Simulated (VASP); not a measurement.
Here is a VASP 6.6.1 calculation.

INCAR

```
SYSTEM = Hg
  PREC = Accurate
  ENCUT = 500
  EDIFF = 1E-6
  ISMEAR = 0
  SIGMA = 0.1
  LREAL = .FALSE.
  LASPH = .TRUE.
  NELM = 120
  ALGO = Normal
  ISIF = 2
  LWAVE = .FALSE.
  LCHARG = .TRUE.
  GGA = PE
  LELF = .TRUE.
  LVHAR = .TRUE.
  NBANDS = 12
  GGA_COMPAT = .FALSE.
```

KPOINTS

```
regular mesh
0
G
  16 16 16
  0 0 0
```

POSCAR

```
Hg
1.0
    0.0000000000      2.2343644656      2.2343644656
    2.2343644656      0.0000000000      2.2343644656
    2.2343644656      2.2343644656      0.0000000000
Hg
1
Direct
    0.0000000000      0.0000000000      0.0000000000
```

Potentials or basis: VASP PAW PBE potentials, release 64 (Hg).

The run is started by

```sh
$ cat potpaw_PBE.64/Hg/POTCAR > POTCAR
$ mpirun -np 1 vasp_std > vasp.out
```

Task: What does it give for the pressure?

Result: 7.7 GPa.

Task: Estimate the band gap on the k mesh.

Result: Zero (bands 6 and 7 overlap by 2.10 eV).

Caveat: the cell differs from its parent crystal (Mg replaced by Hg, lengths x 0.962, strained); the cell stands under pressure; spin-orbit coupling is left out, which moves the levels of the heavy elements.

Cost: the PBE single point behind this took 31 s of wall time on one MPI rank of Intel Xeon Platinum 8259CL (Skylake/Cascade Lake). The host was shared with other jobs, which can slow a run.
